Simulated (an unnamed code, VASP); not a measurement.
## TePdSe: VASP beside the unnamed code

Contents of POSCAR:

```
TePdSe
1.0
    4.0228528521      0.0000000000      0.0000000000
   -2.0114264260      3.4838927656      0.0000000000
    0.0000000000      0.0000000000     30.8579126008
Pd Se Te
1 1 1
Direct
    0.3333333333      0.6666666667      0.2911724705
    0.6666666667      0.3333333333      0.3339193308
    0.6666666667      0.3333333333      0.2498863719
```

INCAR.step1

```
PREC = Accurate
ENCUT = 400
EDIFF = 1E-5
ISMEAR = 0
SIGMA = 0.01
LREAL = F
LASPH = T
NELM = 120
ALGO = Normal
ISIF = 2
LWAVE = T
LCHARG = F
LDIPOL = T
IDIPOL = 3
DIPOL = 0.5 0.5 0.292
GGA = PE
NBANDS = 18
GGA_COMPAT = F
NELMDL = -8
```

The input INCAR.step2:

```
PREC = Accurate
ENCUT = 400
EDIFF = 1E-6
ISMEAR = 0
SIGMA = 0.01
LREAL = F
LASPH = T
NELM = 120
ALGO = Normal
ISIF = 2
LWAVE = F
LCHARG = F
LDIPOL = T
IDIPOL = 3
DIPOL = 0.5 0.5 0.292
GGA = PE
LHFCALC = T
HFSCREEN = 0.2079
PRECFOCK = Normal
ISTART = 1
NBANDS = 18
GGA_COMPAT = F
```

File KPOINTS:

```
regular mesh
0
Gamma
  6 6 1
```

Input for the unnamed code:

```yaml
crystal:
  lattice:
    - [4.0228528521, 0.0, 0.0]
    - [-2.011426426, 3.4838927656, 0.0]
    - [0.0, 0.0, 30.8579126008]
  atoms:
    - { symbol: Pd, position: [0.3333333333, 0.6666666667, 0.2911724705] }
    - { symbol: Se, position: [0.6666666667, 0.3333333333, 0.3339193308] }
    - { symbol: Te, position: [0.6666666667, 0.3333333333, 0.2498863719] }
  periodic: [true, true, false]
kpoints:
  mp_grid: { grid: [6, 6, 1] }
  band_path:
    path:
      - [0.0, 0.0, 0.0]
      - [0.5, 0.0, 0.0]
      - [0.3333333333, 0.3333333333, 0.0]
      - [-0.088542, 0.041667, 0.0]
      - [0.0666666667, 0.0666666667, 0.0]
    npoints: 1
hamiltonian:
  xc: hse06
scf:
  occupations: { method: fixed }
  n_extra_bands: 4
output:
  forces: true
  stress: true
  eigenvalues: true
```

Alike in both runs: task single point; functional HSE06; k mesh 6 × 6 × 1; no spin polarisation.

```csv
,VASP,unnamed code
version,VASP 6.6.1,unnamed code
potentials or method,"VASP PAW PBE potentials, release 64 (Pd, Se, Te)","plane waves, PAW"
plane-wave cutoff (eV),400,420
occupations,"gaussian, width 0.01 eV",fixed
valence electrons in the cell,22,50
```

The unnamed code gave:

* gap on the k mesh at the Fermi level (eV): 0.13
* rms of the force components (eV/Å): 0.161

Task: What did VASP give for the same quantities?

Result: gap on the k mesh at the Fermi level (eV): 0.13; rms of the force components (eV/Å): 0.181.

Atom by atom the forces differ by 0.026 eV/Å (rms over components). VASP's potentials hold 22 valence electrons a cell and the unnamed code's 50, so a difference there can come from the potentials and not from the codes. The unnamed code's warnings: stress exchange threshold loose, stress scf threshold loose.

Neither program's run includes spin-orbit coupling.

Cost of the runs:

|  | VASP | unnamed code |
| --- | --- | --- |
| wall time | not given | 41 s |
| run on | 1 core | 2 threads |
| processor | Intel Xeon Platinum 8259CL (Skylake/Cascade Lake) | AMD EPYC 7R13 (Zen 3) |
| GPUs | none | 1 NVIDIA H100 GPU |
| launch command | `mpirun -np 1 vasp_std > vasp.out` | not recorded |

Each run was timed once on a host shared with other jobs, which can slow it. A run may also have computed things that aren't shown. The unnamed code was a development build. These times show the scale of the cost.
